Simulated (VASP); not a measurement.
# YHgTe2 (P-4m2) in VASP: relaxation of cell and atoms with PBE

Aim: the relaxation of cell and atoms of YHgTe2 with PBE.

All numbers are computed with VASP 6.6.1; they aren't measurements. Logs are shortened: lines on timing, memory, paths and dates and some standing lists are left out, and cuts for length are marked.

## (1) The cell of the first run

The structure is tetragonal, space group P-4m2 (No. 115). The conventional cell has a = 4.919 Å, b = 4.919 Å, c = 6.985 Å, α = 90.00°, β = 90.00°, γ = 90.00°. Y (site symmetry -4m2) has 4 Te at 2.98 Å within 3.9 Å. Hg (site symmetry -4m2) has 4 Te at 3.06 Å within 4.0 Å. Te (site symmetry 2mm) has 2 Y at 2.98 Å and 2 Hg at 3.06 Å within 3.9 Å.

The cell was generated, and may not be a known phase.

## (2) Relaxation of cell and atoms, PBE

File INCAR:

```
PREC = Accurate
ENCUT = 600
EDIFF = 1E-7
ISMEAR = 0
SIGMA = 0.1
LREAL = False
LASPH = True
NELM = 60
ALGO = Normal
ISIF = 3
LWAVE = False
LCHARG = False
GGA = PE
IBRION = 2
NSW = 100
EDIFFG = -0.01
```

File KPOINTS:

```
Automatic mesh
0
Gamma
  10 10 8
```

File POSCAR:

```
YHgTe2
1.0
    4.9191985091      0.0000000000      0.0000000000
    0.0000000000      4.9191985091      0.0000000000
    0.0000000000      0.0000000000      6.9849722486
Y Hg Te
1 1 2
Direct
    0.5000000000      0.5000000000      0.0000000000
    0.0000000000      0.0000000000      0.5000000000
    0.5000000000      0.0000000000      0.7598362899
    0.0000000000      0.5000000000      0.2401637101
```

Potentials or basis: VASP PAW PBE potentials, release 64 (Y_sv, Hg, Te).

Started as:

```bash
$ cat potpaw_PBE.64/Y_sv/POTCAR potpaw_PBE.64/Hg/POTCAR potpaw_PBE.64/Te/POTCAR > POTCAR
$ mpirun -np 1 vasp_std > vasp.out
```

OUTCAR:

```text
PREC = Accurate
   ENCUT = 600
   EDIFF = 1E-7
   ISMEAR = 0
   LREAL = False
   LASPH = True
   NELM = 60
   ISIF = 3
   GGA = PE
   IBRION = 2
   NSW = 100
   EDIFFG = -0.01

 ion  position               nearest neighbor table
   1  0.500  0.500  0.000-   3 2.98   4 2.98   3 2.98   4 2.98
   2  0.000  0.000  0.500-   3 3.06   4 3.06   4 3.06   3 3.06
   3  0.500  0.000  0.760-   1 2.98   1 2.98   2 3.06   2 3.06
   4  0.000  0.500  0.240-   1 2.98   1 2.98   2 3.06   2 3.06

  LATTYP: Found a simple tetragonal cell.
 ALAT       =     4.9191985091
 C/A-ratio  =     1.4199411216

  Lattice vectors:

 A1 = (   4.9191985091,   0.0000000000,   0.0000000000)
 A2 = (   0.0000000000,   4.9191985091,   0.0000000000)
 A3 = (   0.0000000000,   0.0000000000,   6.9849722486)

Analysis of symmetry for initial positions (statically):
=====================================================================
 Subroutine PRICEL returns:
 Original cell was already a primitive cell.

 Routine SETGRP: Setting up the symmetry group for a
 simple tetragonal supercell.

 Subroutine GETGRP returns: Found  8 space group operations
 (whereof  8 operations were pure point group operations)
 out of a pool of 16 trial point group operations.

The static configuration has the point symmetry D_2d.

Analysis of symmetry for dynamics (positions and initial velocities):
=====================================================================
 Subroutine PRICEL returns:
 Original cell was already a primitive cell.

 Routine SETGRP: Setting up the symmetry group for a
 simple tetragonal supercell.

 Subroutine GETGRP returns: Found  8 space group operations
 (whereof  8 operations were pure point group operations)
 out of a pool of 16 trial point group operations.

The dynamic configuration has the point symmetry D_2d.

 Subroutine INISYM returns: Found  8 space group operations
 (whereof  8 operations are pure point group operations),
 and found     1 'primitive' translations

----------------------------------------------------------------------------------------

                                     Primitive cell

  volume of cell :     169.0259

  direct lattice vectors                    reciprocal lattice vectors
     4.919198509  0.000000000  0.000000000     0.203285149  0.000000000  0.000000000
     0.000000000  4.919198509  0.000000000     0.000000000  0.203285149  0.000000000
     0.000000000  0.000000000  6.984972249     0.000000000  0.000000000  0.143164491

  length of vectors
     4.919198509  4.919198509  6.984972249     0.203285149  0.203285149  0.143164491

  position of ions in fractional coordinates (direct lattice)
     0.500000000  0.500000000  0.000000000
     0.000000000  0.000000000  0.500000000
     0.500000000  0.000000000  0.759836290
     0.000000000  0.500000000  0.240163710

  ion indices of the primitive-cell ions
   primitive index   ion index
                 1           1
                 2           2
                 3           3
                 4           4

----------------------------------------------------------------------------------------

 KPOINTS: Automatic mesh

Automatic generation of k-mesh.
 Grid dimensions read from file:
 generate k-points for:   10   10    8

 Generating k-lattice:

  Cartesian coordinates                     Fractional coordinates (reciprocal lattice)
     0.020328515  0.000000000  0.000000000     0.100000000  0.000000000  0.000000000
     0.000000000  0.020328515  0.000000000     0.000000000  0.100000000  0.000000000
     0.000000000  0.000000000  0.017895561     0.000000000  0.000000000  0.125000000

  Length of vectors
     0.020328515  0.020328515  0.017895561

  Shift w.r.t. Gamma in fractional coordinates (k-lattice)
     0.000000000  0.000000000  0.000000000

 Subroutine IBZKPT returns following result:
 ===========================================

 Found    105 irreducible k-points:

 Following reciprocal coordinates:
            Coordinates               Weight
  0.000000  0.000000  0.000000      1.000000
  0.100000  0.000000  0.000000      4.000000
  0.200000  0.000000  0.000000      4.000000
  0.300000  0.000000  0.000000      4.000000
  0.400000  0.000000  0.000000      4.000000
  0.500000  0.000000  0.000000      2.000000
[... 16 lines left out ...]
  0.100000  0.000000  0.125000      8.000000
  0.200000  0.000000  0.125000      8.000000
 [... further k-points ...]
   k-points           NKPTS =    105   k-points in BZ     NKDIM =    105   number of bands    NBANDS=     21
   number of dos      NEDOS =    301   number of ions     NIONS =      4
   total plane-waves  NPLWV =  89600
   dimension x,y,z NGX =    40 NGY =   40 NGZ =   56
   dimension x,y,z NGXF=    80 NGYF=   80 NGZF=  112
   ions per type =               1   1   2
   NGX,Y,Z   is equivalent  to a cutoff of  13.52, 13.52, 13.33 a.u.
   NGXF,Y,Z  is equivalent  to a cutoff of  27.04, 27.04, 26.66 a.u.
 SYSTEM =  unknown system
   PREC   = accura    normal or accurate (medium, high low for compatibility)
   ISTART =      0    job   : 0-new  1-cont  2-samecut
   ICHARG =      2    charge: 1-file 2-atom 10-const
   ISPIN  =      1    spin polarized calculation?
   LNONCOLLINEAR =      F non collinear calculations
   LSORBIT =      F    spin-orbit coupling
   LASPH  =      T    aspherical Exc in radial PAW
   ENCUT  =  600.0 eV  44.10 Ry    6.64 a.u.   9.82  9.82 13.95*2*pi/ulx,y,z
   NELM   =     60;   NELMIN=  2; NELMDL= -5     # of ELM steps
   EDIFF  = 0.1E-06   stopping-criterion for ELM
   LREAL  =      F    real-space projection
   EDIFFG = -.1E-01   stopping-criterion for IOM
   NSW    =    100    number of steps for IOM
   IBRION =      2    ionic relax: 0-MD 1-quasi-New 2-CG
   NFREE  =      1    steps in history (QN), initial steepest desc. (CG)
   ISIF   =      3    stress and relaxation
   ISYM   =      2    0-nonsym 1-usesym 2-fastsym
   POTIM  = 0.5000    time-step for ionic-motion
   TEBEG  =    0.0;   TEEND  =   0.0 temperature during run
   PSTRESS=    0.0 pullay stress
   NELECT =      35.0000    total number of electrons
   NUPDOWN=      -1.0000    fix difference up-down
   EMIN   =  10.00;   EMAX   =-10.00  energy-range for DOS
   EFERMI =   0.00;   METHOD = LEGACY
   ISMEAR =     0;   SIGMA  =   0.10  broadening in eV -4-tet -1-fermi 0-gaus
   EFERMI_NEDOS =   21; number of points for ismear=-14 and -15
   IALGO  =     38    algorithm
   IMIX   =      4    mixing-type and parameters
     AMIX     =   0.40;   BMIX     =  1.00
     AMIX_MAG =   1.60;   BMIX_MAG =  1.00
  volume/ion in A,a.u.               =      42.26       285.16
  Fermi-wavevector in a.u.,A,eV,Ry     =   0.968530  1.830256 12.762948  0.938050
  Thomas-Fermi vector in A             =   2.098507
   LORBIT       =      0    0 simple, 1 ext, 2 COOP (PROOUT), +10 PAW based schemes
   GGA     = PE    functional components
   LHFCALC =     F    Hartree Fock is set to
   AEXX    =    0.0000 exact exchange contribution
   IVDW    =     0    specifies the selected vdW correction
   LEPSILON=     F    determine dielectric tensor
   LRPA    =     F    only Hartree local field effects (RPA)
 conjugate gradient relaxation of ions
 non-spin polarized calculation
 Gauss-broadening in eV      SIGMA  =   0.10
  energy-cutoff  :      600.00
  volume of cell :      169.03
 maximum number of plane-waves:      5672
 NGX is ok and might be reduce to    40

--------------------------------------- Ionic step        1  -------------------------------------------

 number of electron      34.9999994 magnetization

 Free energy of the ion-electron system (eV)
  ---------------------------------------------------
  ext. energy  EPLUGINS =         0.00000000
  ---------------------------------------------------
  free energy    TOTEN  =       -15.33959750 eV

  energy without entropy =      -15.31948880  energy(sigma->0) =      -15.32954315

------------------------ aborting loop because EDIFF is reached ----------------------------------------

  FORCE on cell =-STRESS in cart. coord.  units (eV):
  Direction    XX          YY          ZZ          XY          YZ          ZX
  --------------------------------------------------------------------------------------
  -------------------------------------------------------------------------------------
  Total       -0.0322730     -0.0322730      0.1046231      0.0000000      0.0000000      0.0000000
  in kB       -0.3059124     -0.3059124      0.9917101      0.0000000      0.0000000      0.0000000
  external PRESSURE =       0.1266284 kB  Pullay stress =       0.0000000 kB
[... 251 lines left out ...]
  energy  without entropy=      -15.3220309243  energy(sigma->0) =      -15.33212298

--------------------------------------- Ionic step        8  -------------------------------------------

 number of electron      34.9999997 magnetization

 Free energy of the ion-electron system (eV)
  ---------------------------------------------------
  ext. energy  EPLUGINS =         0.00000000
  ---------------------------------------------------
  free energy    TOTEN  =       -15.34221647 eV

  energy without entropy =      -15.32203070  energy(sigma->0) =      -15.33212358

 E-fermi :   2.4600     XC(G=0):  -7.7857

 val. band max:        2.4577723319   @ k =   0.3000   0.2000   0.1250
 cond. band min:       2.4770113403   @ k =   0.3000   0.1000   0.2500
 fundamental gap:      0.0192390084
 Fermi energy:         2.4600341929

 k-point     1 :       0.0000    0.0000    0.0000
  band No.  band energies     occupation
      1     -41.3580      2.00000
      2     -21.4033      2.00000
      3     -21.3092      2.00000
      4     -21.3092      2.00000
      5      -8.9049      2.00000
      6      -8.4677      2.00000
[... 550 lines left out ...]
      5      -8.8139      2.00000
      6      -8.4835      2.00000
[... 13 lines left out ...]
     20       4.0161      0.00000
     21       4.3392      0.00000

 [... further k-points ...]

------------------------ aborting loop because EDIFF is reached ----------------------------------------

  FORCE on cell =-STRESS in cart. coord.  units (eV):
  Direction    XX          YY          ZZ          XY          YZ          ZX
  --------------------------------------------------------------------------------------
  -------------------------------------------------------------------------------------
  Total       -0.0399144     -0.0399144      0.0295609      0.0000000     -0.0000000      0.0000000
  in kB       -0.3755697     -0.3755697      0.2781496      0.0000000     -0.0000000      0.0000000
  external PRESSURE =      -0.1576632 kB  Pullay stress =       0.0000000 kB
[... 19 lines left out ...]
  FREE ENERGIE OF THE ION-ELECTRON SYSTEM (eV)
  ---------------------------------------------------
  free  energy   TOTEN  =       -15.3422164657 eV

  energy  without entropy=      -15.3220307029  energy(sigma->0) =      -15.33212358

 reached required accuracy - stopping structural energy minimisation
```

Run time: 83 min. Hardware: 1 thread of Intel Xeon 8259CL, shared host; peak memory 0.75 GiB.

Results:

```
Free energy                           : -15.3422 eV
Relaxed volume                        : 42.57 Å³/atom
Relaxed cell                          : a = 4.910 Å, b = 4.910 Å, c = 7.062 Å, α = 90.00°, β = 90.00°, γ = 90.00°
Space group after relaxing (to 0.1 Å) : P-4m2 (No. 115)
Energy gained by relaxing             : 0.7 meV/atom
Ionic steps                           : 8
Pressure after relaxing               : 0.0 GPa
Largest force after relaxing          : 0.009 eV/Å
Band gap on the k mesh                : zero (an odd number of electrons rules out a gap without spin polarisation)
```

Forces on the atoms (eV/Å):
```
Y    0.000  0.000  0.000
Hg   0.000  0.000  0.000
Te   0.000  0.000 -0.009
Te   0.000  0.000  0.009
```

The path:
```
step  energy change (eV)  largest force (eV/Å)  pressure (GPa)  volume (Å³)
   1              0.0000                0.0769            0.01       169.03
   2             -0.0007                0.0623            0.02       169.11
   3             -0.0020                0.0179            0.06       169.35
   4             -0.0016                0.0716            0.14       169.83
   5             -0.0023                0.0180            0.09       169.54
   6             -0.0025                0.0015           -0.10       170.88
   7             -0.0026                0.0083           -0.02       170.32
   8             -0.0026                0.0089           -0.02       170.27
```

Final structure:
```xyz
4
Lattice="4.9105 0.0000 0.0000 0.0000 4.9105 0.0000 0.0000 0.0000 7.0616" Properties=species:S:1:pos:R:3 pbc="T T T"
Y     2.4552    2.4552    0.0000
Hg    0.0000    0.0000    3.5308
Te    2.4552    0.0000    5.3911
Te    0.0000    2.4552    1.6705
```

Levels at points of the mesh, in eV from the Fermi level:
| k point | band 15 | band 16 | band 17 | band 18 | band 19 | band 20 | band 21 |
| --- | --- | --- | --- | --- | --- | --- | --- |
| (0.00, 0.00, 0.00) | -2.25 | -1.75 | -1.75 | -1.06 | 1.16 | 1.52 | 1.76 |
| (0.50, 0.00, 0.00) | -2.53 | -2.49 | -1.82 | 0.49 | 1.44 | 1.55 | 1.83 |
| (0.50, 0.50, 0.00) | -2.33 | -2.31 | -2.31 | -0.76 | 0.69 | 0.69 | 1.49 |
| (0.00, 0.00, 0.50) | -2.73 | -1.58 | -1.58 | -0.14 | 1.17 | 1.52 | 2.21 |
| (0.50, 0.00, 0.50) | -2.44 | -1.94 | -1.75 | -0.36 | 1.35 | 1.50 | 2.12 |
| (0.50, 0.50, 0.50) | -2.69 | -2.41 | -2.41 | 0.96 | 0.96 | 1.25 | 1.60 |

Caveat: spin-orbit coupling is left out, which moves the levels of the heavy elements; an odd number of electrons without spin polarisation forces a metal; a magnetic or distorted state may lie lower.
